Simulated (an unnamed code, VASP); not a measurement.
## La3LuO2 in VASP and in the unnamed code

File INCAR:

```
ALGO = Normal
EDIFF = 1E-7
EDIFFG = -0.04
ENCUT = 800
GGA = PE
GGA_COMPAT = F
IBRION = 2
ISIF = 3
ISMEAR = 0
KPAR = 8
LASPH = T
LCHARG = F
LMAXMIX = 6
LREAL = F
LWAVE = F
NELM = 200
NELMIN = 4
NSW = 90
PREC = Accurate
SIGMA = 0.1
```

The input KPOINTS:

```
k-points
0
Gamma
  4 4 4
```

POSCAR

```
La3LuO2
1.0
    5.1232120800      0.0000000000      0.0000000000
    0.0000000000      5.1232120800      0.0000000000
    0.0000000000      0.0000000000      5.5815791900
La Lu O
3 1 2
Direct
    0.5000000000      0.5000000000      0.5000000000
    0.0000000000      0.5000000000      0.0000000000
    0.5000000000      0.0000000000      0.0000000000
    0.0000000000      0.0000000000      0.0000000000
    0.0000000000      0.0000000000      0.3274903600
    0.0000000000      0.0000000000      0.6725096400
```

Input for the unnamed code:

```yaml
crystal:
  lattice:
    - [5.12321208, 0.0, 0.0]
    - [0.0, 5.12321208, 0.0]
    - [0.0, 0.0, 5.58157919]
  atoms:
    - { symbol: La, position: [0.5, 0.5, 0.5] }
    - { symbol: La, position: [0.0, 0.5, 0.0] }
    - { symbol: La, position: [0.5, 0.0, 0.0] }
    - { symbol: Lu, position: [0.0, 0.0, 0.0] }
    - { symbol: O, position: [0.0, 0.0, 0.32749036] }
    - { symbol: O, position: [0.0, 0.0, 0.67250964] }
basis:
  ecutwfc: 420
kpoints:
  mp_grid: { grid: [4, 4, 4] }
hamiltonian:
  xc: pbe
scf:
  occupations: { method: gaussian, width: 0.1 }
  lower_state_search: "off"
output:
  forces: true
  stress: true
  eigenvalues: true
relax:
  adjacent_minimum: "off"
  f_tol: 0.04
  max_steps: 70
  cell: { stress_tol: 0.4 }
```

Alike in both runs: task relaxation of cell and atoms; functional PBE; k mesh 4 × 4 × 4; occupations gaussian, width 0.1 eV; no spin polarisation.

|  | VASP | unnamed code |
| --- | --- | --- |
| version | VASP 6.6.1 | unnamed code |
| potentials or method | VASP PAW PBE potentials, release 64 (La, Lu, O) | scalar-relativistic, plane waves, PAW |
| plane-wave cutoff (eV) | 800 | 420 |
| valence electrons in the cell | 70 | 70 |

The unnamed code gave:

```
gap on the k mesh at the Fermi level, each at its own relaxed structure (eV)  : none
relaxed volume (Å³/atom)                                                      : 36.23
relaxed length of the cell vector where the two differ most in proportion (Å) : 6.442
```

What did VASP give for the same quantities?

gap on the k mesh at the Fermi level, each at its own relaxed structure (eV): none; relaxed volume (Å³/atom): 36.37; relaxed length of the cell vector where the two differ most in proportion (Å): 6.453.

A gap of «none» marks a metal or a gap that the smearing closes.

Neither program's run includes spin-orbit coupling. Noted on VASP's run: the volume moved by over 15 %.

How long it took:

|  | VASP | unnamed code |
| --- | --- | --- |
| wall time | not given | 6.6 min |
| run on | 8 cores (one MPI rank each) | 1 thread |
| processor | Intel Xeon Platinum 8488C (Sapphire Rapids) | AMD EPYC (Zen 3) |
| launch command | `mpirun -np 8 vasp_std > vasp.out` | `dft run input.yaml --threads 1 --pin off --max-ram 2560MiB --backend cpu --events-out ev --progress --plain --runs-dir out` |

Each time is that of a single run on a host shared with other jobs, which can slow it. The unnamed code's time covers its whole relaxation, of 10 steps. The unnamed code was a development build. These times show the scale of the cost.
